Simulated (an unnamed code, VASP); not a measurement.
**One calculation of Ta, two programs**

```xyz
1
Lattice="-1.6306 1.6306 1.6513 1.6306 -1.6306 1.6513 1.6719 1.6719 -1.6513" Properties=species:S:1:pos:R:3 pbc="T T T"
Ta    0.0000    0.0000    0.0000
```

Change from the starting cell: strain +0.0250 x Voigt [0, 0, 0, 0, 0, 1], atoms carried along.

Alike in both runs: task single point; functional PBEsol; k mesh 20 × 20 × 20; occupations gaussian, width 0.15 eV; no spin polarisation.

|  | VASP | unnamed code |
| --- | --- | --- |
| version | VASP 6.6.1 | unnamed code |
| potentials or method | VASP PAW PBE potentials, release 64 (Ta_pv) | scalar-relativistic, plane waves, PAW |
| plane-wave cutoff (eV) | 520 | 420 |
| valence electrons in the cell | 11 | 13 |

```tsv
	VASP	unnamed code	unnamed code less VASP
gap on the k mesh at the Fermi level (eV)	none	none	-
pressure (GPa)	-3.6	-3.7	-0.16
traceless stress, the component that is largest in VASP (GPa)	-1.91	-1.90	+0.010
```

VASP's potentials were made for PBE, not for PBEsol. A gap of «none» marks a metal or a gap that the smearing closes. The functional is the same, so the differences come from potentials, cutoffs and numerics. VASP's potentials hold 11 valence electrons a cell and the unnamed code's 13, so a difference there can come from the potentials and not from the codes.

Neither program's run includes spin-orbit coupling.

Run times:

|  | VASP | unnamed code |
| --- | --- | --- |
| wall time | not given | 26 s |
| run on | 1 core | 1 thread |
| processor | Intel Xeon 6975P-C (Granite Rapids) | Intel Xeon at 2.5 GHz (Skylake/Cascade Lake) |
| launch command | `mpirun -np 1 vasp_std > vasp.out` | `dft run input.yaml --threads 1 --pin off --max-ram 2560MiB --backend cpu --events-out ev --progress --plain --runs-dir out` |

Each time is that of a single run on a shared host, so it is rough. A run may also have computed things that aren't shown. The unnamed code was a development build. These times show the scale of the cost.
